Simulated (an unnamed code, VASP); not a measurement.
**Two plane-wave programs on Sn**

```xyz
2
Lattice="-3.1346 3.1346 1.3676 3.1346 -3.1346 1.3676 3.1346 3.1346 -1.3676" Properties=species:S:1:pos:R:3 pbc="T T T"
Sn    0.0000    3.1346    0.6838
Sn    0.0000    0.0000    0.0000
```

Alike in both runs: task single point; functional PBEsol; k mesh 24 × 24 × 24; occupations gaussian, width 0.15 eV; no spin polarisation.

```csv
,VASP,unnamed code
version,VASP 6.6.1,unnamed code
potentials or method,"VASP PAW PBE potentials, release 64 (Sn_d)","scalar-relativistic, plane waves, PAW"
plane-wave cutoff (eV),520,420
valence electrons in the cell,28,28
```

The unnamed code gave:

| Item | Value |
| --- | --- |
| gap on the k mesh at the Fermi level (eV) | none |
| pressure (GPa) | 4.8 |
| traceless stress, the component that is largest in VASP (GPa) | 15.78 |

Q: Which values does VASP return?

A: gap on the k mesh at the Fermi level (eV): none; pressure (GPa): 4.8; traceless stress, the component that is largest in VASP (GPa): 15.74.

VASP's potentials were made for PBE, not for PBEsol. A gap of «none» marks a metal or a gap that the smearing closes.

How long it took:

- unnamed code: 73 s of wall time on 1 thread of an Intel Xeon at 2.7 GHz, started by `dft run input.yaml --threads 1 --pin off --max-ram 2560MiB --backend cpu --events-out ev --progress --plain --runs-dir out`.

Each time is that of a single run on a shared host, so it is rough. A run may also have computed things that aren't shown. The unnamed code was a development build.
